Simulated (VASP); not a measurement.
Set up this calculation in VASP 6.6.1, as the native input.

```yaml
Task: single point
Functional: PBE
Potentials_or_basis: VASP PAW PBE potentials, release 64 (Sn_d, H)
Cutoff: 500 eV
k_mesh: 14 × 14 × 16
Occupations: gaussian, width 0.1 eV
Spin: no spin polarisation
Dipole_correction: no
Further_INCAR_settings: ALGO = Normal; EDIFF = 1e-06; NBANDS = 15
```

The structure of SnH2 lies in POSCAR:

```
SnH2
1.0
    3.5320714781      0.0000000000      0.0000000000
    0.0000000000      3.5320714781      0.0000000000
    0.0000000000      0.0000000000      3.1137113987
Sn H
1 2
Direct
    0.5000000000      0.5000000000      0.5000000000
    0.0000000000      0.5000000000      0.0000000000
    0.5000000000      0.0000000000      0.0000000000
```

The cell was generated, and may not be a known phase.

These files were run (other wordings do the same):

INCAR

```
PREC = Accurate
ENCUT = 500
EDIFF = 1E-6
ISMEAR = 0
SIGMA = 0.1
LREAL = False
LASPH = True
NELM = 120
ALGO = Normal
ISIF = 2
LWAVE = False
LCHARG = True
GGA = PE
LELF = True
LVHAR = True
NBANDS = 15
GGA_COMPAT = False
```

KPOINTS

```
Automatic mesh
0
Gamma
  14 14 16
```

Potentials or basis: VASP PAW PBE potentials, release 64 (Sn_d, H).

Run with:

```console
$ cat potpaw_PBE.64/Sn_d/POTCAR potpaw_PBE.64/H/POTCAR > POTCAR
$ mpirun -np 1 vasp_std > vasp.out
```

Results of the run:

```yaml
Pressure: -0.1 GPa
Band_gap_on_the_k_mesh: zero (bands 8 and 9 overlap by 4.01 eV)
```

Caveat: spin-orbit coupling is left out, which moves the levels of the heavy elements.

Run time: 83 s on 1 thread of Intel Xeon 8481C, on a shared host, peak memory 0.29 GiB.
